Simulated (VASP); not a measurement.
# AlRu: relaxation of cell and atoms with PBE

Crystal: AlRu.

```xyz
2
Lattice="2.9825 0.0000 0.0000 0.0000 2.9825 0.0000 0.0000 0.0000 2.9825" Properties=species:S:1:pos:R:3 pbc="T T T"
Al    0.0000    0.0000    0.0000
Ru    1.4912    1.4912    1.4912
```

```
Program                : VASP 6.6.1
Task                   : relaxation of cell and atoms
Functional             : PBE
Potentials or basis    : VASP PAW PBE potentials, release 64 (Al, Ru_pv)
Cutoff                 : 500 eV
k mesh                 : 13 × 13 × 13
Occupations            : methfessel-paxton, width 0.1 eV
Spin                   : no spin polarisation
Dipole correction      : no
Further INCAR settings : ALGO = Normal; EDIFF = 1e-07; IBRION = 2; EDIFFG = -0.005; NSW = 80; ISIF = 3
```

The relaxed volume is 13.55 Å³/atom and the relaxed cell is a = 3.004 Å, b = 3.004 Å, c = 3.004 Å, α = 90.00°, β = 90.00°, γ = 90.00°. The space group after relaxing (to 0.1 Å) is Pm-3m (No. 221) and the energy gained by relaxing is 3.8 meV/atom. The ionic steps are 3. The pressure after relaxing is 0.0 GPa and the band gap on the k mesh is zero (an odd number of electrons rules out a gap without spin polarisation).

The path:
| step | energy change (eV) | largest force (eV/Å) | pressure (GPa) | volume (Å³) |
| --- | --- | --- | --- | --- |
| 1 | 0.0000 | 0.0000 | 4.48 | 26.53 |
| 2 | 0.0098 | 0.0000 | -6.12 | 27.98 |
| 3 | -0.0077 | 0.0000 | -0.03 | 27.10 |

Final structure:
```
CELL_PARAMETERS angstrom
3.00353 0.00000 0.00000
0.00000 3.00353 0.00000
0.00000 0.00000 3.00353
ATOMIC_POSITIONS crystal
Al 0.00000 0.00000 0.00000
Ru 0.50000 0.50000 0.50000
```

Levels at points of the mesh, in eV from the Fermi level:
```
           k point  band 7  band 8  band 9  band 10  band 11  band 12
(0.00, 0.00, 0.00)    0.15    0.15    0.15     5.99     5.99     5.99
```

Run time: 34 s on 1 thread of Intel Xeon 8481C (shared host), peak memory 0.16 GiB.
